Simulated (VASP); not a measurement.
Crystal: TaN.

```
Ta N
1.0
     0.00000    2.02718    2.02718
     2.02718    0.00000    2.02718
     2.02718    2.02718    0.00000
Ta N
1 1
Direct
  0.00000 0.00000 0.00000
  0.50000 0.50000 0.50000
```

This cell differs from its parent crystal: W replaced by Ta, lengths x 1.021, strained.

Base run:

| Property | Result |
| --- | --- |
| Program | VASP 6.6.1 |
| Functional | PBE |
| Potentials or basis | VASP PAW PBE potentials, release 64 (Ta_pv, N) |
| Cutoff | 600 eV |
| k mesh | 18 × 18 × 18 |
| Occupations | gaussian, width 0.1 eV |
| Spin | no spin polarisation |

Its results: band gap on the k mesh zero (bands 8 and 9 overlap by 5.67 eV); pressure 152.0 GPa.

Task: The run is repeated on the same cell with these changes: k mesh from 18 × 18 × 18 to 8 × 8 × 8. What comes out?

Result: Band gap on the k mesh zero (bands 8 and 9 overlap by 5.67 eV); pressure 152.4 GPa.

Caveats: the cell stands under pressure; spin-orbit coupling is left out, which moves the levels of the heavy elements.

Time and hardware: of two timed runs behind this (PBE single point; inputs of 2 atoms), the shorter took 9.6 s of wall time and the longer 54 s, on one MPI rank of AMD EPYC 7R43 (Zen 3). Launch command: `mpirun -np 1 vasp_std > vasp.out`. The hosts were shared with other jobs, which can slow a run.
